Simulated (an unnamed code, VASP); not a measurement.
# K: VASP beside the unnamed code

```xyz
1
Lattice="-1.9477 1.9477 1.8330 1.9477 -1.9477 1.8330 1.9477 1.9477 -1.8330" Properties=species:S:1:pos:R:3 pbc="T T T"
K     0.0000    0.0000    0.0000
```

Alike in both runs: task single point; functional PBEsol; k mesh 6 × 6 × 6; occupations gaussian, width 0.1 eV; no spin polarisation.

```csv
,VASP,unnamed code
version,VASP 6.6.1,unnamed code
potentials or method,"VASP PAW PBE potentials, release 64 (K_sv)","scalar-relativistic, plane waves, PAW"
plane-wave cutoff (eV),500,420
valence electrons in the cell,9,9
```

VASP gave:

```
gap on the k mesh at the Fermi level (eV)                     : none
pressure (GPa)                                                : 17.8
traceless stress, the component that is largest in VASP (GPa) : 0.07
```

Problem. What did the unnamed code give for the same quantities?

Solution. gap on the k mesh at the Fermi level (eV): none; pressure (GPa): 17.8; traceless stress, the component that is largest in VASP (GPa): 0.06.

VASP's potentials were made for PBE, not for PBEsol. A gap of «none» marks a metal or a gap that the smearing closes. With one functional, cell and mesh, what is left measures potentials, basis and numerics.

The k mesh is coarse, so the values compare programs but aren't converged.

How long it took:

- unnamed code: 0.38 s of wall time on 1 thread of an Intel Xeon 6975P-C (Granite Rapids), started by `dft run input.yaml --threads 1 --pin off --max-ram 2560MiB --backend cpu --events-out ev --progress --plain --runs-dir out`.

Each run was timed once on a host shared with other jobs, which can slow it. A run may also have computed things that aren't shown. The unnamed code was a development build.
